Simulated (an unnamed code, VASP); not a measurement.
## Ti2GeS in VASP and in the unnamed code

```xyz
4
Lattice="3.3304 0.0000 0.0000 0.0000 6.6731 0.0000 -1.1932 0.0000 3.7700" Properties=species:S:1:pos:R:3 pbc="T T T"
Ti    1.6258    5.2716    3.4457
Ti    1.6258    1.4015    3.4457
Ge    2.3732    0.0000    0.9944
S     3.0234    3.3366    0.8387
```

Alike in both runs: task relaxation of cell and atoms; functional PBE; k mesh 4 × 2 × 4; occupations gaussian, width 0.15 eV; collinear spin.

```csv
,VASP,unnamed code
version,VASP 6.6.1,unnamed code
potentials or method,"VASP PAW PBE potentials, release 64 (Ti_sv, Ge_d, S), cutoff 600 eV","scalar-relativistic, plane waves, PAW"
valence electrons in the cell,44,44
```

```tsv
	VASP	unnamed code	unnamed code less VASP
gap on the k mesh at the Fermi level, each at its own relaxed structure (eV)	none	none	-
net moment per atom (μB)	0.00	0.00	0.000
relaxed volume (Å³/atom)	15.97	15.66	-0.308
relaxed length of the cell vector where the two differ most (Å)	3.463	3.151	-0.3119
```

A gap of «none» marks a metal or a gap that the smearing closes. One of these differences is far larger than is usual between the two programs; its cause wasn't traced. The unnamed code's warnings: seeded moment not kept.

The k mesh is coarse, so the values compare programs but aren't converged. Noted on VASP's run: the volume moved by over 15 %.

Run times:

- unnamed code: 102 s of wall time on 1 thread of an Intel Xeon 6975P-C (Granite Rapids), started by `dft run input.yaml --threads 1 --pin off --max-ram 2560MiB --backend cpu --events-out ev --progress --plain --runs-dir out`.

Each run was timed once on a host shared with other jobs, which can slow it. The unnamed code's time covers its whole relaxation, of 15 steps. The unnamed code was a development build. These times show the scale of the cost.
